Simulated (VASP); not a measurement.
Runs of VASP 6.6.1 on HfB2. The structure is that of space group P6/mmm (No. 191), or close to it. The cells are those of the table. 

| task | level | potentials or basis | spin | U | cell | k mesh | cutoff (eV) | smearing | gap on the mesh (eV) | pressure (GPa) |
| --- | --- | --- | --- | --- | --- | --- | --- | --- | --- | --- |
| single point | LDA+U | VASP PAW LDA potentials, release 64 (Hf_pv, B) | non-collinear, typed start | Hf d U = 4.5 eV | a = 3.109, b = 3.109, c = 3.474 Å, angles 90.0, 90.0, 120.0°, 3 atoms | 8 × 8 × 6 | 520 | fermi-dirac 0.1 eV | none | (a) |
| single point | PBE | VASP PAW PBE potentials, release 64 (Hf_pv, B) | off | - | a = 3.140, b = 3.140, c = 3.480 Å, angles 90.0, 90.0, 120.0°, 3 atoms | 10 × 10 × 8 | 500 | gaussian 0.016 eV | none | 1.0 |
| single point | LDA+U | VASP PAW LDA potentials, release 64 (Hf_pv, B) | off | Hf d U = 7.0 eV | a = 3.111, b = 3.111, c = 3.515 Å, angles 90.0, 90.0, 120.0°, 3 atoms | 10 × 10 × 8 | 520 | methfessel-paxton 0.1 eV | none | 13.7 |
| relaxation of the atoms | PBEsol | VASP PAW PBE potentials, release 64 (Hf_pv, B) | off | - | atoms relaxed from a = 3.141, b = 3.086, c = 3.480 Å, angles 90.0, 90.0, 118.3°, 3 atoms | 8 × 8 × 7 | 450 | fermi-dirac 0.05 eV | none | -4.0 |
| single point | PBE | VASP PAW PBE potentials, release 64 (Hf_pv, B) | off | - | a = 3.140, b = 3.140, c = 3.480 Å, angles 90.0, 90.0, 120.0°, 3 atoms | 10 × 10 × 8 | 500 | gaussian 0.021 eV | none | 1.0 |
| relaxation of cell and atoms | LDA+U | VASP PAW LDA potentials, release 64 (Hf_pv, B) | off | Hf d U = 7.0 eV | relaxed from a = 3.140, b = 3.140, c = 3.480 Å, angles 90.0, 90.0, 120.0°, 3 atoms | 10 × 10 × 8 | 600 | methfessel-paxton 0.1 eV | none | 0.1 |
| single point | PBE | VASP PAW PBE potentials, release 64 (Hf_pv, B) | off | - | a = 3.140, b = 3.140, c = 3.480 Å, angles 90.0, 90.0, 120.0°, 3 atoms | 10 × 10 × 8 | 500 | gaussian 0.018 eV | none | 1.0 |

**Question.** Estimate the missing entries.

**Answer.** (a) 9.5.

Caveats: spin-orbit coupling is left out, which moves the levels of the heavy elements; the U is typed as a test and isn't derived for this compound (at least some runs); the cell stands under pressure (at least some runs); U without spin polarisation on a metal has little footing (at least some runs); the PAW data sets were made with another functional, which shifts forces and pressure a little (at least some runs).

A k mesh can miss the band edges, and the runs leave out spin-orbit coupling on Hf.

A gap of «none» marks levels without a gap at the run's occupations.

Wall times with 3 atoms in the input: PBE single point (3 runs), 19 to 20 s each; PBEsol relaxation, 64 s; LDA+U single point (2 runs), 21 s to 2.1 min each; LDA+U cell relaxation, 85 s. They ran on one MPI rank of various AMD EPYC and Intel Xeon processors. Launch command of the longest: `mpirun -np 1 vasp_ncl > vasp.out`. Each time covers all that its run computed. The hosts were shared with other jobs.
